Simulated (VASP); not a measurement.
**BN: single point with r2SCAN**

The system is BN.

```xyz
8
Lattice="2.6142 0.0000 0.0000 0.0000 6.8984 0.0000 0.0000 0.0000 4.2893" Properties=species:S:1:pos:R:3 pbc="T T T"
B     1.3071    0.0000    2.1514
B     1.3071    3.4492    0.0068
B     0.0000    0.0000    0.0068
B     0.0000    3.4492    2.1514
N     1.3071    0.0000    0.7082
N     1.3071    3.4492    2.8529
N     0.0000    0.0000    2.8529
N     0.0000    3.4492    0.7082
```

```json
{
 "Program": "VASP 6.6.1",
 "Task": "single point",
 "Functional": "r2SCAN",
 "Potentials or basis": "VASP PAW PBE potentials, release 64 (B, N)",
 "Cutoff": "660 eV",
 "k mesh": "10 × 4 × 6",
 "Occupations": "gaussian, width 0.02 eV",
 "Spin": "no spin polarisation"
}
```

* Pressure: -10.9 GPa
* Largest force: 0.005 eV/Å
* Band gap on the k mesh: 4.36 eV

Forces in eV/Å, atoms in the order of the input:
```
B    0.000  0.000  0.005
B    0.000  0.000  0.005
B    0.000  0.000  0.005
B    0.000  0.000  0.005
N    0.000  0.000 -0.005
N    0.000  0.000 -0.005
N    0.000  0.000 -0.005
N    0.000  0.000 -0.005
```

Stress tensor (GPa, compression positive):
```
-33.13   0.00   0.00
  0.00  -0.17   0.00
  0.00   0.00   0.63
```

Levels at points of the mesh, in eV from the valence-band top:
| k point | band 14 | band 15 | band 16 | band 17 | band 18 | band 19 |
| --- | --- | --- | --- | --- | --- | --- |
| (0.00, 0.00, 0.00) | -1.36 | -1.29 | -0.27 | 4.36 | 5.14 | 6.47 |
| (0.50, 0.00, 0.00) | -1.94 | -0.94 | -0.94 | 5.96 | 5.96 | 6.37 |
| (0.00, 0.50, 0.00) | -1.36 | -0.80 | -0.80 | 5.24 | 5.24 | 7.35 |
| (0.50, 0.50, 0.00) | -1.45 | -1.45 | -1.45 | 6.04 | 6.04 | 6.04 |
| (0.00, 0.00, 0.50) | -3.63 | -2.82 | -2.82 | 6.97 | 6.97 | 8.70 |
| (0.50, 0.00, 0.50) | -1.26 | -1.26 | -1.26 | 5.16 | 5.16 | 5.16 |
| (0.00, 0.50, 0.50) | -3.66 | -3.66 | -3.66 | 8.18 | 8.18 | 8.18 |
| (0.50, 0.50, 0.50) | -1.21 | -1.21 | -1.21 | 4.91 | 4.91 | 4.91 |

It took 20 min on 1 thread of Oxide Virtual Turin-like Processor, on a shared host, peak memory 0.29 GiB.

Caveat: the stress differs along the axes, from -33 to 1 GPa; the PAW data sets were made with another functional, which shifts forces and pressure a little. A k mesh can miss the band edges.
